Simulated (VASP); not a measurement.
Write the native input for VASP 6.6.1 that does the following.

| Property | Result |
| --- | --- |
| Task | single point |
| Functional | PBE |
| Potentials or basis | VASP PAW PBE potentials, release 64 (Ni, Mo_sv, Pd, Ir, W_sv) |
| Cutoff | 520 eV |
| k mesh | 8 × 8 × 2 |
| Occupations | fermi-dirac, width 0.05 eV |
| Spin | collinear spin, ferromagnetic start |
| Starting moments | [1.0, 1.0, 1.0, 1.0, 0.0, 0.0, 0.6, 0.6, 0.0, 0.0] μB |
| Dipole correction | no |
| Further INCAR settings | ALGO = Fast; EDIFF = 1e-07; NBANDS = 72 |

The structure of NiMoIrPdW lies in POSCAR:

```
NiMoIrPdW
1.0
    2.7888079519      0.0000000000      0.0000000000
   -1.3944039760      2.4151697346      0.0000000000
    0.0000000000      0.0000000000     22.0261329649
Ni Mo Pd Ir W
2 2 2 2 2
Direct
    0.3333300000      0.6666700000      0.0443300000
    0.6666700000      0.3333300000      0.9556200000
    0.6666700000      0.3333300000      0.3427000000
    0.6666700000      0.3333300000      0.7632000000
    0.3333300000      0.6666700000      0.4476800000
    0.3333300000      0.6666700000      0.6572300000
    0.3333300000      0.6666700000      0.2398800000
    0.3333300000      0.6666700000      0.8605000000
    0.6666700000      0.3333300000      0.1364600000
    0.6666700000      0.3333300000      0.5524000000
```

These files were run (other wordings do the same):

INCAR

```
SYSTEM = NiMoIrPdW
ALGO = Fast
EDIFF = 1E-7
ENCUT = 520
GGA = PE
ISIF = 2
ISMEAR = -1
ISPIN = 2
KPAR = 4
LASPH = .True.
LCHARG = .False.
LMAXMIX = 4
LORBIT = 11
LREAL = .False.
LWAVE = .False.
MAGMOM = 1 1 1 1 0 0 0.6 0.6 0 0
NBANDS = 72
NELM = 150
PREC = Accurate
SIGMA = 0.05
```

KPOINTS

```
k-points
0
Gamma
  8 8 2
  0 0 0
```

Potentials or basis: VASP PAW PBE potentials, release 64 (Ni, Mo_sv, Pd, Ir, W_sv).

The run is started by

```console
$ cat potpaw_PBE.64/Ni/POTCAR potpaw_PBE.64/Mo_sv/POTCAR potpaw_PBE.64/Pd/POTCAR potpaw_PBE.64/Ir/POTCAR potpaw_PBE.64/W_sv/POTCAR > POTCAR
$ mpirun -np 4 vasp_std > vasp.out
```

Results of the run:

```
Pressure                                              : -4.6 GPa
Largest force                                         : 0.214 eV/Å
Band gap on the k mesh                                : zero (filled and empty bands overlap)
Net moment                                            : 0.00 μB per cell
Valence electrons inside the program's atomic spheres : Ni 9.22, 9.13; Mo 12.40, 12.45; Pd 9.57, 9.56; Ir 8.34, 8.29; W 12.04, 11.96
```

Caveat: the cell stands under tension; the moments typed at the start vanished in this run; spin-orbit coupling is left out, which moves the levels of the heavy elements.

Wall time 14 min on 4 MPI ranks on AMD EPYC 9R45 96-Core Processor (Zen 5) (shared host), peak memory 0.88 GiB a rank.
